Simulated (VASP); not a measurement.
# GaN (Cm) in VASP: further runs

The runs below take GaN through single point, with PBE.

All numbers are computed with VASP 6.6.1; they aren't measurements. Logs are shortened: lines on timing, memory, paths and dates and some standing lists are left out, and cuts for length are marked.

## Step 1: The cell of the first run

It takes space group Cm (No. 8, monoclinic). Conventional cell: a = 5.574 Å, b = 3.218 Å, c = 10.740 Å, α = 90.00°, β = 102.49°, γ = 90.00°. Ga (site symmetry m) has 4 N at 1.97 to 1.98 Å within 2.6 Å. Ga (site symmetry m) has 4 N at 1.97 to 1.98 Å within 2.6 Å. Within 2.6 Å of Ga (site symmetry m) lie 5 N at 1.97 to 2.59 Å. Within 2.6 Å of Ga (site symmetry m) lie 4 N at 1.97 to 1.98 Å. Within 2.6 Å of N (site symmetry m) lie 4 Ga at 1.97 to 1.98 Å. Within 2.6 Å of N (site symmetry m) lie 4 Ga at 1.97 to 1.98 Å. N (site symmetry m) has 5 Ga at 1.97 to 2.59 Å within 2.6 Å. Within 2.6 Å of N (site symmetry m) lie 4 Ga at 1.97 to 1.98 Å.

## Step 2: Single point, PBE

File INCAR:

```
PREC = Accurate
ENCUT = 520
EDIFF = 1E-7
ISMEAR = 0
SIGMA = 0.05
LREAL = F
LASPH = T
NELM = 80
ALGO = Normal
ISIF = 2
LWAVE = F
LCHARG = F
GGA = PE
NBANDS = 46
```

File KPOINTS:

```
regular mesh
0
Gamma
  10 10 3
```

File POSCAR:

```
GaN
1.0
   -3.2184289111      0.0000000000      0.0000000000
   -1.6092144555     -2.7872411973      0.0000000000
   -2.8159643758     -1.6257977904     10.4860608832
Ga N
4 4
Direct
    0.2424459518      0.2424459518      0.1558158435
   -0.0492040482     -0.0492040482      0.6558158435
    0.1383042852      0.1383042852      0.9058158435
    0.4299542852      0.4299542852      0.4058158435
   -0.1590792852     -0.1590792852      0.8441841565
    0.1325707148      0.1325707148      0.3441841565
    0.6117290482      0.6117290482      0.0941841565
    0.3200790482      0.3200790482      0.5941841565
```

Potentials or basis: VASP PAW PBE potentials, release 64 (Ga_d, N).

Started as:

```console
> cat potpaw_PBE.64/Ga_d/POTCAR potpaw_PBE.64/N/POTCAR > POTCAR
> mpirun -np 1 vasp_std > vasp.out
```

OUTCAR:

```text
PREC = Accurate
   ENCUT = 520
   EDIFF = 1E-7
   ISMEAR = 0
   LREAL = F
   LASPH = T
   NELM = 80
   ISIF = 2
   GGA = PE

 ion  position               nearest neighbor table
   1  0.242  0.242  0.156-   7 1.97   7 1.97   7 1.97   6 1.98
   2  0.951  0.951  0.656-   8 1.97   8 1.97   8 1.97   5 1.98
   3  0.138  0.138  0.906-   5 1.97   5 1.97   5 1.97
   4  0.430  0.430  0.406-   6 1.97   6 1.97   6 1.97   8 1.98
   5  0.841  0.841  0.844-   3 1.97   3 1.97   3 1.97   2 1.98
   6  0.133  0.133  0.344-   4 1.97   4 1.97   4 1.97   1 1.98
   7  0.612  0.612  0.094-   1 1.97   1 1.97   1 1.97
   8  0.320  0.320  0.594-   2 1.97   2 1.97   2 1.97   4 1.98

  LATTYP: Found a base centered monoclinic cell.
 ALAT       =     5.5744823945
 B/A-ratio  =     0.5773502692
 C/A-ratio  =     1.9266836779
 COS(beta)  =    -0.2162783672

  Lattice vectors:

 A1 = (  -3.2184289111,   0.0000000000,   0.0000000000)
 A2 = (  -1.6092144555,  -2.7872411973,   0.0000000000)
 A3 = (   2.0116789908,   1.1614434069,  10.4860608832)

Analysis of symmetry for initial positions (statically):
=====================================================================
 Subroutine PRICEL returns:
 Original cell was already a primitive cell.

 Routine SETGRP: Setting up the symmetry group for a
 base centered monoclinic supercell.

 Subroutine GETGRP returns: Found  2 space group operations
 (whereof  2 operations were pure point group operations)
 out of a pool of  4 trial point group operations.

The static configuration has the point symmetry C_1h.

Analysis of symmetry for dynamics (positions and initial velocities):
=====================================================================
 Subroutine PRICEL returns:
 Original cell was already a primitive cell.

 Routine SETGRP: Setting up the symmetry group for a
 base centered monoclinic supercell.

 Subroutine GETGRP returns: Found  2 space group operations
 (whereof  2 operations were pure point group operations)
 out of a pool of  4 trial point group operations.

The dynamic configuration has the point symmetry C_1h.

 Subroutine INISYM returns: Found  2 space group operations
 (whereof  2 operations are pure point group operations),
 and found     1 'primitive' translations

----------------------------------------------------------------------------------------

                                     Primitive cell

  volume of cell :      94.0656

  direct lattice vectors                    reciprocal lattice vectors
    -3.218428911  0.000000000  0.000000000    -0.310710607  0.179388852 -0.055626227
    -1.609214456 -2.787241197  0.000000000     0.000000000 -0.358777705 -0.055626227
    -2.815964376 -1.625797790 10.486060883     0.000000000  0.000000000  0.095364695

  length of vectors
     3.218428911  3.218428911 10.978631366     0.363064345  0.363064345  0.095364695

  position of ions in fractional coordinates (direct lattice)
     0.242445952  0.242445952  0.155815844
     0.950795952  0.950795952  0.655815844
     0.138304285  0.138304285  0.905815844
     0.429954285  0.429954285  0.405815844
     0.840920715  0.840920715  0.844184156
     0.132570715  0.132570715  0.344184156
     0.611729048  0.611729048  0.094184156
     0.320079048  0.320079048  0.594184156

  ion indices of the primitive-cell ions
   primitive index   ion index
                 1           1
                 2           2
                 3           3
                 4           4
                 5           5
                 6           6
                 7           7
                 8           8

----------------------------------------------------------------------------------------

 KPOINTS: regular mesh

Automatic generation of k-mesh.
 Grid dimensions read from file:
 generate k-points for:   10   10    3

 Generating k-lattice:

  Cartesian coordinates                     Fractional coordinates (reciprocal lattice)
    -0.031071061  0.017938885 -0.005562623     0.100000000  0.000000000 -0.000000000
     0.000000000 -0.035877770 -0.005562623     0.000000000  0.100000000  0.000000000
     0.000000000  0.000000000  0.031788232     0.000000000  0.000000000  0.333333333

  Length of vectors
     0.036306435  0.036306435  0.031788232

  Shift w.r.t. Gamma in fractional coordinates (k-lattice)
     0.000000000  0.000000000  0.000000000

 Subroutine IBZKPT returns following result:
 ===========================================

 Found     86 irreducible k-points:

 Following reciprocal coordinates:
            Coordinates               Weight
  0.000000  0.000000  0.000000      1.000000
  0.100000  0.000000 -0.000000      4.000000
  0.200000  0.000000 -0.000000      4.000000
  0.300000  0.000000  0.000000      4.000000
  0.400000  0.000000  0.000000      4.000000
  0.500000 -0.000000  0.000000      2.000000
[... 16 lines left out ...]
  0.300000  0.300000  0.000000      2.000000
  0.400000  0.300000  0.000000      4.000000
 [... further k-points ...]
   k-points           NKPTS =     86   k-points in BZ     NKDIM =     86   number of bands    NBANDS=     46
   number of dos      NEDOS =    301   number of ions     NIONS =      8
   total plane-waves  NPLWV =  48384
   dimension x,y,z NGX =    24 NGY =   24 NGZ =   84
   dimension x,y,z NGXF=    48 NGYF=   48 NGZF=  168
   ions per type =               4   4
   NGX,Y,Z   is equivalent  to a cutoff of  12.40, 12.40, 12.72 a.u.
   NGXF,Y,Z  is equivalent  to a cutoff of  24.79, 24.79, 25.44 a.u.
 SYSTEM =  unknown system
   PREC   = accura    normal or accurate (medium, high low for compatibility)
   ISTART =      0    job   : 0-new  1-cont  2-samecut
   ICHARG =      2    charge: 1-file 2-atom 10-const
   ISPIN  =      1    spin polarized calculation?
   LNONCOLLINEAR =      F non collinear calculations
   LSORBIT =      F    spin-orbit coupling
   LASPH  =      T    aspherical Exc in radial PAW
   ENCUT  =  520.0 eV  38.22 Ry    6.18 a.u.   5.98  5.98 20.41*2*pi/ulx,y,z
   NELM   =     80;   NELMIN=  2; NELMDL= -5     # of ELM steps
   EDIFF  = 0.1E-06   stopping-criterion for ELM
   LREAL  =      F    real-space projection
   EDIFFG = 0.1E-05   stopping-criterion for IOM
   NSW    =      0    number of steps for IOM
   IBRION =     -1    ionic relax: 0-MD 1-quasi-New 2-CG
   NFREE  =      0    steps in history (QN), initial steepest desc. (CG)
   ISIF   =      2    stress and relaxation
   ISYM   =      2    0-nonsym 1-usesym 2-fastsym
   POTIM  = 0.5000    time-step for ionic-motion
   TEBEG  =    0.0;   TEEND  =   0.0 temperature during run
   PSTRESS=    0.0 pullay stress
   NELECT =      72.0000    total number of electrons
   NUPDOWN=      -1.0000    fix difference up-down
   EMIN   =  10.00;   EMAX   =-10.00  energy-range for DOS
   EFERMI =   0.00;   METHOD = LEGACY
   ISMEAR =     0;   SIGMA  =   0.05  broadening in eV -4-tet -1-fermi 0-gaus
   EFERMI_NEDOS =   21; number of points for ismear=-14 and -15
   IALGO  =     38    algorithm
   IMIX   =      4    mixing-type and parameters
     AMIX     =   0.40;   BMIX     =  1.00
     AMIX_MAG =   1.60;   BMIX_MAG =  1.00
  volume/ion in A,a.u.               =      11.76        79.35
  Fermi-wavevector in a.u.,A,eV,Ry     =   1.497529  2.829920 30.512351  2.242595
  Thomas-Fermi vector in A             =   2.609406
   LORBIT       =      0    0 simple, 1 ext, 2 COOP (PROOUT), +10 PAW based schemes
   GGA     = PE    functional components
   LHFCALC =     F    Hartree Fock is set to
   AEXX    =    0.0000 exact exchange contribution
   IVDW    =     0    specifies the selected vdW correction
   LEPSILON=     F    determine dielectric tensor
   LRPA    =     F    only Hartree local field effects (RPA)
 non-spin polarized calculation
 Gauss-broadening in eV      SIGMA  =   0.05
  energy-cutoff  :      520.00
  volume of cell :       94.07
 maximum number of plane-waves:      2564
   NGX = 11   NGY = 11   NGZ = 41

 number of electron      72.0000002 magnetization

 Free energy of the ion-electron system (eV)
  ---------------------------------------------------
  ext. energy  EPLUGINS =         0.00000000
  ---------------------------------------------------
  free energy    TOTEN  =       -47.09492387 eV

  energy without entropy =      -47.09492387  energy(sigma->0) =      -47.09492387

 E-fermi :   5.6535     XC(G=0): -11.5651

 val. band max:        5.4508450156   @ k =   0.0000   0.0000   0.0000
 cond. band min:       6.1455559065   @ k =   0.0000   0.0000   0.0000
 fundamental gap:      0.6947108909
 Fermi energy:         5.6535461380

 k-point     1 :       0.0000    0.0000    0.0000
  band No.  band energies     occupation
      1     -10.8365      2.00000
      2     -10.2829      2.00000
      3      -9.9745      2.00000
      4      -9.5692      2.00000
      5      -9.0751      2.00000
      6      -9.0699      2.00000
[... 38 lines left out ...]
     45      14.3142      0.00000
     46      14.9708      0.00000

 k-point     2 :       0.1000    0.0000   -0.0000
  band No.  band energies     occupation
      1     -10.7577      2.00000
      2     -10.2291      2.00000
      3      -9.9205      2.00000
      4      -9.5368      2.00000
      5      -9.0795      2.00000
      6      -9.0629      2.00000
[... 38 lines left out ...]
     45      14.3580      0.00000
     46      14.6209      0.00000

 k-point     3 :       0.2000    0.0000   -0.0000
  band No.  band energies     occupation
      1     -10.5731      2.00000
      2     -10.0919      2.00000
      3      -9.7993      2.00000
      4      -9.4608      2.00000
      5      -9.0779      2.00000
      6      -9.0420      2.00000
[... 38 lines left out ...]
     45      14.0674      0.00000
     46      14.9421      0.00000

 k-point     4 :       0.3000    0.0000    0.0000
  band No.  band energies     occupation
      1     -10.4060      2.00000
      2      -9.9391      2.00000
      3      -9.6824      2.00000
      4      -9.3912      2.00000
      5      -9.0578      2.00000
      6      -9.0269      2.00000
[... 920 lines left out ...]
     45      13.3086      0.00000
     46      14.4109      0.00000

 k-point    23 :       0.3000    0.3000    0.0000
  band No.  band energies     occupation
      1     -10.4083      2.00000
      2      -9.9434      2.00000
      3      -9.6830      2.00000
      4      -9.3723      2.00000
      5      -9.0612      2.00000
      6      -9.0131      2.00000
[... 38 lines left out ...]
     45      14.4078      0.00000
     46      14.9585      0.00000

 k-point    24 :       0.4000    0.3000    0.0000
  band No.  band energies     occupation
      1     -10.3459      2.00000
      2      -9.8696      2.00000
      3      -9.6298      2.00000
      4      -9.3428      2.00000
      5      -9.0521      2.00000
      6      -9.0157      2.00000
[... 38 lines left out ...]
     45      14.0337      0.00000
     46      14.6176      0.00000

 [... further k-points ...]
[... 5 lines left out ...]
  --------------------------------------------------------------------------------------
  -------------------------------------------------------------------------------------
  Total       -1.3067415     -2.6429452      3.2630131      1.1571863      0.9420019      1.6315957
  in kB      -22.2571437    -45.0161033     55.5774418     19.7098371     16.0446972     27.7902396
  external PRESSURE =      -3.8986017 kB  Pullay stress =       0.0000000 kB

 VOLUME and BASIS-vectors are now :
 -----------------------------------------------------------------------------
  energy-cutoff  :      520.00
  volume of cell :       94.07
      direct lattice vectors                 reciprocal lattice vectors
    -3.218428911  0.000000000  0.000000000    -0.310710607  0.179388852 -0.055626227
    -1.609214456 -2.787241197  0.000000000     0.000000000 -0.358777705 -0.055626227
    -2.815964376 -1.625797790 10.486060883     0.000000000  0.000000000  0.095364695

 POSITION                                       TOTAL-FORCE (eV/Angst)
 -----------------------------------------------------------------------------------
     -1.60921     -0.92908      1.63389        -0.286633     -0.165488      0.355436
     -6.43686     -3.71632      6.87692        -0.068894     -0.039776     -0.407291
     -3.21843     -1.85816      9.49844        -0.073458     -0.042411      0.164654
     -3.21843     -1.85816      4.25541        -0.002017     -0.001164     -0.299226
     -6.43686     -3.71632      8.85217        -0.386504     -0.223148     -0.547316
     -1.60921     -0.92908      3.60914         0.056529      0.032637      0.347267
     -3.21843     -1.85816      0.98762         0.781203      0.451028      0.167064
     -3.21843     -1.85816      6.23065        -0.020226     -0.011677      0.219411
 -----------------------------------------------------------------------------------
    total drift:                                0.000028      0.000016      0.000248

  FREE ENERGIE OF THE ION-ELECTRON SYSTEM (eV)
  ---------------------------------------------------
  free  energy   TOTEN  =       -47.0949238730 eV

  energy  without entropy=      -47.0949238730  energy(sigma->0) =      -47.09492387
```

Run time: 5.7 min. Hardware: 1 thread of Intel Xeon Platinum 8375C at 2.90GHz (Ice Lake), shared host; peak memory 0.38 GiB.

What came out:

```yaml
Free_energy: -47.0949 eV
Pressure: -0.4 GPa
Largest_force: 0.917 eV/Å
Band_gap_on_the_k_mesh: 0.69 eV, direct
```

Forces in eV/Å, atoms in the order of the input:
```
Ga  -0.287 -0.165  0.355
Ga  -0.069 -0.040 -0.407
Ga  -0.073 -0.042  0.165
Ga  -0.002 -0.001 -0.299
N   -0.387 -0.223 -0.547
N    0.057  0.033  0.347
N    0.781  0.451  0.167
N   -0.020 -0.012  0.219
```

Stress tensor (GPa, compression positive):
```
-2.23  1.97  2.78
 1.97 -4.50  1.60
 2.78  1.60  5.56
```

Levels at points of the mesh, in eV from the valence-band top:
```tsv
k point	band 33	band 34	band 35	band 36	band 37	band 38	band 39	band 40
(0.00, 0.00, 0.00)	-0.63	-0.36	-0.31	0.00	0.69	3.11	3.62	3.89
(0.50, 0.00, 0.00)	-2.16	-2.10	-1.36	-0.49	2.03	3.44	4.51	5.08
(0.50, 0.50, 0.00)	-2.18	-2.04	-1.33	-0.91	2.15	3.42	4.49	4.85
```

## Step 3: Single point, PBE

File INCAR:

```
ALGO = Normal
EDIFF = 1E-6
ENCUT = 520
GGA = PE
ISIF = 2
ISMEAR = 0
LASPH = True
LCHARG = True
LELF = True
LREAL = False
LVHAR = True
LWAVE = False
NBANDS = 46
NELM = 100
PREC = Accurate
SIGMA = 0.05
```

File KPOINTS:

```
k-points
0
Gamma
  10 10 3
```

File POSCAR:

```
GaN
1.0
   -3.2184289111      0.0000000000      0.0000000000
   -1.6092144555     -2.7872411973      0.0000000000
   -3.6207325250     -2.0904308980     10.4860608832
Ga N
4 4
Direct
    0.2164714507      0.2164714507      0.1558158435
   -0.1585285493     -0.1585285493      0.6558158435
   -0.0126952160     -0.0126952160      0.9058158435
    0.3623047840      0.3623047840      0.4058158435
   -0.2998047840     -0.2998047840      0.8441841565
    0.0751952160      0.0751952160      0.3441841565
    0.5960285493      0.5960285493      0.0941841565
    0.2210285493      0.2210285493      0.5941841565
```

Potentials or basis: VASP PAW PBE potentials, release 64 (Ga_d, N).

Started as:

```console
> cat potpaw_PBE.64/Ga_d/POTCAR potpaw_PBE.64/N/POTCAR > POTCAR
> mpirun -np 1 vasp_std > vasp.out
```

It took 5.3 min on 1 thread of Intel Xeon Platinum 8375C at 2.90GHz (Ice Lake), shared host; peak memory 0.38 GiB.

Results (log left out):

| Item | Value |
| --- | --- |
| Free energy | -47.1985 eV |
| Pressure | -0.4 GPa |
| Largest force | 1.353 eV/Å |
| Band gap on the k mesh | 0.74 eV, direct |

Forces on the atoms (eV/Å):
```
Ga   0.178  0.103  0.315
Ga   0.081  0.046 -0.391
Ga   0.567  0.327  0.246
Ga  -0.006 -0.004 -0.283
N    0.403  0.233 -0.543
N   -0.070 -0.040  0.328
N   -1.168 -0.674  0.116
N    0.015  0.009  0.210
```

Stress tensor (GPa, compression positive):
```
-3.73 -1.05 -4.76
-1.05 -2.51 -2.75
-4.76 -2.75  5.11
```

Levels at points of the mesh, in eV from the valence-band top:
```
           k point  band 32  band 33  band 34  band 35  band 36  band 37  band 38  band 39  band 40  band 41
(0.00, 0.00, 0.00)    -0.67    -0.66    -0.41    -0.31     0.00     0.74     3.11     3.62     3.88     7.06
(0.50, 0.00, 0.00)    -2.41    -2.19    -2.07    -1.40    -0.75     2.29     3.36     4.50     4.93     5.77
(0.50, 0.50, 0.00)    -2.37    -2.16    -2.14    -1.31    -0.59     2.08     3.45     4.49     5.09     5.72
```

Caveat: forces of over 1 eV/Å act on the atoms, so gaps and moduli don't describe the material at rest. As with any semilocal functional, this PBE gap is likely too small.
